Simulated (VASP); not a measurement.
Wanted: the native input for a VASP 6.6.1 run.

```yaml
Task: single point
Functional: LDA
Potentials_or_basis: VASP PAW LDA potentials, release 64 (Cd, O)
Cutoff: 600 eV
k_mesh: 16 × 16 × 16
Occupations: gaussian, width 0.1 eV
Spin: no spin polarisation
Dipole_correction: no
Further_INCAR_settings: ALGO = Normal; EDIFF = 1e-06; NBANDS = 16
```

The structure of CdO lies in POSCAR:

```
CdO
1.0
    0.0000000000      2.3175296409      2.3175296409
    2.3175296409      0.0000000000      2.3175296409
    2.3175296409      2.3175296409      0.0000000000
Cd O
1 1
Direct
    0.0000000000      0.0000000000      0.0000000000
    0.5000000000      0.5000000000      0.5000000000
```

One way to write it, as run:

INCAR

```
  PREC = Accurate
  ENCUT = 600
  EDIFF = 1E-6
  ISMEAR = 0
  SIGMA = 0.1
  LREAL = F
  LASPH = T
  NELM = 120
  ALGO = Normal
  ISIF = 2
  LWAVE = F
  LCHARG = T
  GGA = CA
  LELF = T
  LVHAR = T
  NBANDS = 16
  GGA_COMPAT = F
```

KPOINTS

```
Automatic mesh
0
Gamma
  16 16 16
```

Potentials or basis: VASP PAW LDA potentials, release 64 (Cd, O).

The run is started by

```bash
$ cat potpaw_LDA.64/Cd/POTCAR potpaw_LDA.64/O/POTCAR > POTCAR
$ mpirun -np 1 vasp_std > vasp.out
```

Results of the run:

```yaml
Pressure: 1.9 GPa
Band_gap_on_the_k_mesh: zero (bands 9 and 10 overlap by 0.43 eV)
```

Caveat: semilocal functionals underestimate gaps, and a narrow one can read as zero.

Wall time 54 s on 1 thread of AMD EPYC 7R43 64-Core Processor (Zen 3), with other jobs on the host, peak memory 0.16 GiB.
